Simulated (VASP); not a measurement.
# Ac2Te (Fm-3m) in VASP: single point with PBEsol

Aim: the single point of Ac2Te with PBEsol.

All numbers are computed with VASP 6.6.1; they aren't measurements. Logs are shortened: lines on timing, memory, paths and dates and some standing lists are left out, and cuts for length are marked.

### 1 The cell of the first run

The structure is cubic, space group Fm-3m (No. 225). Conventional cell: a = 7.775 Å, b = 7.775 Å, c = 7.775 Å, α = 90.00°, β = 90.00°, γ = 90.00°. Ac (site symmetry -43m) has 4 Te at 3.37 Å and 6 Ac at 3.89 Å within 4.4 Å. Te (site symmetry m-3m) has 8 Ac at 3.37 Å within 4.4 Å.

### 2 Single point, PBEsol

POSCAR

```
Ac2Te
1.0
    0.0000000000      3.8874879105      3.8874879105
    3.8874879105      0.0000000000      3.8874879105
    3.8874879105      3.8874879105      0.0000000000
Ac Te
2 1
Direct
    0.2500000000      0.2500000000      0.2500000000
    0.7500000000      0.7500000000      0.7500000000
    0.0000000000      0.0000000000      0.0000000000
```

INCAR.step1

```
ALGO     = Normal         # electronic algorithm
EDIFF    = 1E-7           # SCF threshold, eV
ENCUT    = 520            # plane-wave cutoff, eV
GGA      = PS             # functional
ISIF     = 2              # what is computed and relaxed
ISMEAR   = 0              # smearing method
LASPH    = T              # aspherical terms in the spheres
LCHARG   = T              # write CHGCAR
LMAXMIX  = 6              # l up to which the mixer works
LREAL    = F              # projectors in reciprocal space
LWAVE    = F              # write WAVECAR
NBANDS   = 21             # bands
NELM     = 100            # most SCF steps
PREC     = Accurate       # precision mode
SIGMA    = 0.05           # smearing width, eV
```

KPOINTS.step1

```
k-points
0
Gamma
  8 8 8
```

INCAR.step2

```
ALGO     = Normal         # electronic algorithm
EDIFF    = 1E-7           # SCF threshold, eV
ENCUT    = 520            # plane-wave cutoff, eV
GGA      = PS             # functional
ICHARG   = 11             # starting density
ISIF     = 2              # what is computed and relaxed
ISMEAR   = -5             # smearing method
LASPH    = T              # aspherical terms in the spheres
LCHARG   = F              # write CHGCAR
LMAXMIX  = 6              # l up to which the mixer works
LORBIT   = 10             # projections on sites
LREAL    = F              # projectors in reciprocal space
LWAVE    = F              # write WAVECAR
NBANDS   = 21             # bands
NEDOS    = 2001           # points of the DOS
NELM     = 100            # most SCF steps
PREC     = Accurate       # precision mode
SIGMA    = 0.05           # smearing width, eV
```

KPOINTS.step2

```
k-points
0
Gamma
  12 12 12
```

Potentials or basis: VASP PAW PBE potentials, release 64 (Ac, Te).

On the command line:

```
$ cat potpaw_PBE.64/Ac/POTCAR potpaw_PBE.64/Te/POTCAR > POTCAR
$ cp INCAR.step1 INCAR
$ cp KPOINTS.step1 KPOINTS
$ mpirun -np 1 vasp_std > vasp.out
$ cp INCAR.step2 INCAR
$ cp KPOINTS.step2 KPOINTS
$ mpirun -np 1 vasp_std > vasp.out
```

OUTCAR:

```text
EDIFF = 1E-7
   ENCUT = 520
   GGA = PS
   ICHARG = 11
   ISIF = 2
   ISMEAR = -5
   LASPH = T
   LORBIT = 10
   LREAL = F
   NELM = 100
   PREC = Accurate

 ion  position               nearest neighbor table
   1  0.250  0.250  0.250-   3 3.37   3 3.37   3 3.37   3 3.37
   2  0.750  0.750  0.750-   3 3.37   3 3.37   3 3.37   3 3.37
   3  0.000  0.000  0.000-   1 3.37   2 3.37   2 3.37   2 3.37   2 3.37   1 3.37   1 3.37   1 3.37

  LATTYP: Found a face centered cubic cell.
 ALAT       =     7.7749758210

  Lattice vectors:

 A1 = (   0.0000000000,   3.8874879105,   3.8874879105)
 A2 = (   3.8874879105,   0.0000000000,   3.8874879105)
 A3 = (   3.8874879105,   3.8874879105,   0.0000000000)

Analysis of symmetry for initial positions (statically):
=====================================================================
 Subroutine PRICEL returns:
 Original cell was already a primitive cell.

 Routine SETGRP: Setting up the symmetry group for a
 face centered cubic supercell.

 Subroutine GETGRP returns: Found 48 space group operations
 (whereof 48 operations were pure point group operations)
 out of a pool of 48 trial point group operations.

The static configuration has the point symmetry O_h .

Analysis of symmetry for dynamics (positions and initial velocities):
=====================================================================
 Subroutine PRICEL returns:
 Original cell was already a primitive cell.

 Routine SETGRP: Setting up the symmetry group for a
 face centered cubic supercell.

 Subroutine GETGRP returns: Found 48 space group operations
 (whereof 48 operations were pure point group operations)
 out of a pool of 48 trial point group operations.

The dynamic configuration has the point symmetry O_h .

 Subroutine INISYM returns: Found 48 space group operations
 (whereof 48 operations are pure point group operations),
 and found     1 'primitive' translations

----------------------------------------------------------------------------------------

                                     Primitive cell

  volume of cell :     117.4998

  direct lattice vectors                    reciprocal lattice vectors
     0.000000000  3.887487910  3.887487910    -0.128617763  0.128617763  0.128617763
     3.887487910  0.000000000  3.887487910     0.128617763 -0.128617763  0.128617763
     3.887487910  3.887487910  0.000000000     0.128617763  0.128617763 -0.128617763

  length of vectors
     5.497738127  5.497738127  5.497738127     0.222772501  0.222772501  0.222772501

  position of ions in fractional coordinates (direct lattice)
     0.250000000  0.250000000  0.250000000
     0.750000000  0.750000000  0.750000000
     0.000000000  0.000000000  0.000000000

  ion indices of the primitive-cell ions
   primitive index   ion index
                 1           1
                 2           2
                 3           3

----------------------------------------------------------------------------------------

 KPOINTS: k-points

Automatic generation of k-mesh.
 Grid dimensions read from file:
 generate k-points for:   12   12   12

 Generating k-lattice:

  Cartesian coordinates                     Fractional coordinates (reciprocal lattice)
    -0.010718147  0.010718147  0.010718147     0.083333333  0.000000000  0.000000000
     0.010718147 -0.010718147  0.010718147     0.000000000  0.083333333  0.000000000
     0.010718147  0.010718147 -0.010718147     0.000000000  0.000000000  0.083333333

  Length of vectors
     0.018564375  0.018564375  0.018564375

  Shift w.r.t. Gamma in fractional coordinates (k-lattice)
     0.000000000  0.000000000  0.000000000

 TETIRR: Found    247 inequivalent tetrahedra from    10368

 Subroutine IBZKPT returns following result:
 ===========================================

 Found     72 irreducible k-points:

 Following reciprocal coordinates:
            Coordinates               Weight
  0.000000  0.000000  0.000000      1.000000
  0.083333  0.000000  0.000000      8.000000
  0.166667  0.000000  0.000000      8.000000
  0.250000  0.000000  0.000000      8.000000
  0.333333  0.000000  0.000000      8.000000
  0.416667  0.000000  0.000000      8.000000
[... 16 lines left out ...]
  0.500000  0.166667  0.000000     24.000000
 -0.416667  0.166667  0.000000     24.000000
 [... further k-points ...]
   k-points           NKPTS =     72   k-points in BZ     NKDIM =     72   number of bands    NBANDS=     21
   number of dos      NEDOS =   2001   number of ions     NIONS =      3
   total plane-waves  NPLWV =  74088
   dimension x,y,z NGX =    42 NGY =   42 NGZ =   42
   dimension x,y,z NGXF=    84 NGYF=   84 NGZF=   84
   ions per type =               2   1
   NGX,Y,Z   is equivalent  to a cutoff of  12.70, 12.70, 12.70 a.u.
   NGXF,Y,Z  is equivalent  to a cutoff of  25.40, 25.40, 25.40 a.u.
 SYSTEM =  unknown system
   PREC   = accura    normal or accurate (medium, high low for compatibility)
   ISTART =      0    job   : 0-new  1-cont  2-samecut
   ICHARG =     11    charge: 1-file 2-atom 10-const
   ISPIN  =      1    spin polarized calculation?
   LNONCOLLINEAR =      F non collinear calculations
   LSORBIT =      F    spin-orbit coupling
   LASPH  =      T    aspherical Exc in radial PAW
   ENCUT  =  520.0 eV  38.22 Ry    6.18 a.u.  10.22 10.22 10.22*2*pi/ulx,y,z
   NELM   =    100;   NELMIN=  2; NELMDL=  0     # of ELM steps
   EDIFF  = 0.1E-06   stopping-criterion for ELM
   LREAL  =      F    real-space projection
   EDIFFG = 0.1E-05   stopping-criterion for IOM
   NSW    =      0    number of steps for IOM
   IBRION =     -1    ionic relax: 0-MD 1-quasi-New 2-CG
   NFREE  =      0    steps in history (QN), initial steepest desc. (CG)
   ISIF   =      2    stress and relaxation
   ISYM   =      2    0-nonsym 1-usesym 2-fastsym
   POTIM  = 0.5000    time-step for ionic-motion
   TEBEG  =    0.0;   TEEND  =   0.0 temperature during run
   PSTRESS=    0.0 pullay stress
   NELECT =      28.0000    total number of electrons
   NUPDOWN=      -1.0000    fix difference up-down
   EMIN   =  10.00;   EMAX   =-10.00  energy-range for DOS
   EFERMI =   0.00;   METHOD = LEGACY
   ISMEAR =    -5;   SIGMA  =   0.05  broadening in eV -4-tet -1-fermi 0-gaus
   EFERMI_NEDOS =   21; number of points for ismear=-14 and -15
   IALGO  =     38    algorithm
   IMIX   =      4    mixing-type and parameters
     AMIX     =   0.40;   BMIX     =  1.00
     AMIX_MAG =   1.60;   BMIX_MAG =  1.00
  volume/ion in A,a.u.               =      39.17       264.31
  Fermi-wavevector in a.u.,A,eV,Ry     =   1.014959  1.917994 14.015927  1.030142
  Thomas-Fermi vector in A             =   2.148217
   LORBIT       =     10    0 simple, 1 ext, 2 COOP (PROOUT), +10 PAW based schemes
   GGA     = PS    functional components
   LHFCALC =     F    Hartree Fock is set to
   AEXX    =    0.0000 exact exchange contribution
   IVDW    =     0    specifies the selected vdW correction
   LEPSILON=     F    determine dielectric tensor
   LRPA    =     F    only Hartree local field effects (RPA)
 non-spin polarized calculation
 Fermi weights with tetrahedron method with Bloechl corrections
  energy-cutoff  :      520.00
  volume of cell :      117.50
 maximum number of plane-waves:      3179
 NGX is ok and might be reduce to    42

 number of electron      27.9999998 magnetization

 Free energy of the ion-electron system (eV)
  ---------------------------------------------------
  ext. energy  EPLUGINS =         0.00000000
  ---------------------------------------------------
  free energy    TOTEN  =       -14.31563112 eV

  energy without entropy =      -14.31563112  energy(sigma->0) =      -14.31563112

 E-fermi :   6.7698     XC(G=0):  -9.5640

 val. band max:        6.8098742263   @ k =   0.5000   0.0000   0.0000
 cond. band min:       6.7441583152   @ k =  -0.2500   0.1667   0.0000
 fundamental gap:     -0.0657159111
 Fermi energy:         6.7698040110

 k-point     1 :       0.0000    0.0000    0.0000
  band No.  band energies     occupation
      1     -28.9956      2.00000
      2     -28.8643      2.00000
      3      -9.0564      2.00000
      4      -9.0564      2.00000
      5      -9.0564      2.00000
      6      -8.4173      2.00000
[... 13 lines left out ...]
     20      10.7407      0.00000
     21      10.7609      0.00000

 k-point     2 :       0.0833    0.0000    0.0000
  band No.  band energies     occupation
      1     -28.9933      2.00000
      2     -28.8664      2.00000
      3      -9.0536      2.00000
      4      -9.0479      2.00000
      5      -9.0479      2.00000
      6      -8.4563      2.00000
[... 13 lines left out ...]
     20      10.6115      0.00000
     21      10.7120      0.00000

 k-point     3 :       0.1667    0.0000    0.0000
  band No.  band energies     occupation
      1     -28.9866      2.00000
      2     -28.8728      2.00000
      3      -9.0475      2.00000
      4      -9.0224      2.00000
      5      -9.0224      2.00000
      6      -8.5541      2.00000
[... 13 lines left out ...]
     20      10.3533      0.00000
     21      10.3684      0.00000
[... 457 lines left out ...]
 k-point    23 :       0.5000    0.1667    0.0000
  band No.  band energies     occupation
      1     -28.9398      2.00000
      2     -28.9178      2.00000
      3      -9.2813      2.00000
      4      -9.0361      2.00000
      5      -9.0048      2.00000
      6      -8.6024      2.00000
[... 13 lines left out ...]
     20       9.1043      0.00000
     21       9.6484      0.00000

 k-point    24 :      -0.4167    0.1667    0.0000
  band No.  band energies     occupation
      1     -28.9329      2.00000
      2     -28.9246      2.00000
      3      -9.2986      2.00000
      4      -9.0115      2.00000
      5      -8.9282      2.00000
      6      -8.6850      2.00000
[... 13 lines left out ...]
     20       9.0549      0.00000
     21       9.7650      0.00000

 [... further k-points ...]
[... 5 lines left out ...]
  --------------------------------------------------------------------------------------
  -------------------------------------------------------------------------------------
  Total       -0.1036639     -0.1036639     -0.1036639     -0.0000000      0.0000000     -0.0000000
  in kB       -1.4135162     -1.4135162     -1.4135162     -0.0000000      0.0000000     -0.0000000
  external PRESSURE =      -1.4135162 kB  Pullay stress =       0.0000000 kB

 VOLUME and BASIS-vectors are now :
 -----------------------------------------------------------------------------
  energy-cutoff  :      520.00
  volume of cell :      117.50
      direct lattice vectors                 reciprocal lattice vectors
     0.000000000  3.887487910  3.887487910    -0.128617763  0.128617763  0.128617763
     3.887487910  0.000000000  3.887487910     0.128617763 -0.128617763  0.128617763
     3.887487910  3.887487910  0.000000000     0.128617763  0.128617763 -0.128617763

 POSITION                                       TOTAL-FORCE (eV/Angst)
 -----------------------------------------------------------------------------------
      1.94374      1.94374      1.94374         0.000000      0.000000      0.000000
      5.83123      5.83123      5.83123        -0.000000     -0.000000     -0.000000
      0.00000      0.00000      0.00000         0.000000     -0.000000      0.000000
 -----------------------------------------------------------------------------------
    total drift:                               -0.000000     -0.000000     -0.000000

  FREE ENERGIE OF THE ION-ELECTRON SYSTEM (eV)
  ---------------------------------------------------
  free  energy   TOTEN  =       -14.3156311248 eV

  energy  without entropy=      -14.3156311248  energy(sigma->0) =      -14.31563112

 total charge

# of ion       s       p       d       f       tot
--------------------------------------------------
    1        2.067   5.545   0.716   0.055   8.383
    2        2.067   5.545   0.716   0.055   8.383
    3        1.352   2.058   0.055   0.000   3.465
--------------------------------------------------
tot          5.486  13.148   1.486   0.110  20.230
```

Run time: 3.4 min. Hardware: 1 thread of Intel Xeon Platinum 8488C (Sapphire Rapids), shared host; peak memory 0.38 GiB.

Results:

```yaml
Valence_electrons_inside_the_program's_atomic_spheres: Ac 8.38; Te 3.46
```

Caveat: the PAW data sets were made with another functional, which shifts forces and pressure a little; spin-orbit coupling is left out, which moves the levels of the heavy elements.
